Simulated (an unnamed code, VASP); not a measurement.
**One calculation of SnO, two programs**

```
Sn O
1.0
     0.00000    2.11354    2.11354
     2.11354    0.00000    2.11354
     2.11354    2.11354    0.00000
Sn O
1 1
Direct
  0.00000 0.00000 0.00000
  0.50000 0.50000 0.50000
```

Alike in both runs: task relaxation of cell and atoms; functional PBE; k mesh 8 × 8 × 8; occupations gaussian, width 0.1 eV; no spin polarisation.

```csv
,VASP,unnamed code
version,VASP 6.6.1,unnamed code
potentials or method,"VASP PAW PBE potentials, release 64 (Sn_d, O_h)","scalar-relativistic, plane waves, PAW"
plane-wave cutoff (eV),1340,420
valence electrons in the cell,20,20
```

VASP gave:

| Property | Result |
| --- | --- |
| gap on the k mesh at the Fermi level, each at its own relaxed structure (eV) | 0.89 |
| relaxed volume (Å³/atom) | 16.69 |
| relaxed length of the cell vector where the two differ most in proportion (Å) | 3.614 |

Which values does the unnamed code return?

gap on the k mesh at the Fermi level, each at its own relaxed structure (eV): 0.89; relaxed volume (Å³/atom): 16.76; relaxed length of the cell vector where the two differ most in proportion (Å): 3.619.

Noted on VASP's run: the volume moved by over 15 %.

How long it took:

- unnamed code: 23 s of wall time on 1 thread of an Intel Xeon at 2.5 GHz (Skylake/Cascade Lake), started by `dft run input.yaml --threads 1 --pin off --max-ram 2560MiB --backend cpu --events-out ev --progress --plain --runs-dir out`.

Each run was timed once on a host shared with other jobs, which can slow it. The unnamed code's time covers its whole relaxation, of 10 steps. The unnamed code was a development build.
